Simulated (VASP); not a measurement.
Wanted: the native input for a VASP 6.6.1 run.

```
Task                   : single point
Functional             : PBE
Potentials or basis    : VASP PAW PBE potentials, release 64 (Tl_d)
Cutoff                 : 520 eV
k mesh                 : 20 × 20 × 20
Occupations            : fermi-dirac, width 0.0612256 eV
Spin                   : no spin polarisation
Dipole correction      : no
Further INCAR settings : ALGO = Normal; EDIFF = 1e-07; NBANDS = 12
```

The structure of Tl lies in POSCAR:

```
Tl
1.0
   -1.9754288232      1.9754288232      1.9754288232
    1.9754288232     -1.9754288232      1.9754288232
    1.9754288232      1.9754288232     -1.9754288232
Tl
1
Direct
    0.0000000000      0.0000000000      0.0000000000
```

This isn't the form of Tl at room conditions, which is hcp.

One way to write it, as run:

INCAR

```
ALGO = Normal
EDIFF = 1E-7
ENCUT = 520
GGA = PE
ISIF = 2
ISMEAR = -1
LASPH = True
LCHARG = False
LREAL = False
LWAVE = False
NBANDS = 12
NELM = 100
PREC = Accurate
SIGMA = 0.06122561905347299
```

KPOINTS

```
k-points
0
Gamma
  20 20 20
```

Potentials or basis: VASP PAW PBE potentials, release 64 (Tl_d).

The run is started by

```sh
$ cat potpaw_PBE.64/Tl_d/POTCAR > POTCAR
$ mpirun -np 1 vasp_std > vasp.out
```

It gave:

| Property | Result |
| --- | --- |
| Pressure | 0.5 GPa |
| Band gap on the k mesh | zero (an odd number of electrons rules out a gap without spin polarisation) |

Caveat: spin-orbit coupling is left out, which moves the levels of the heavy elements.

Wall time 55 s on 1 thread of Intel(R) Xeon(R) Platinum 8259CL CPU @ 2.50GHz (Skylake/Cascade Lake), on a shared host, peak memory 0.22 GiB.
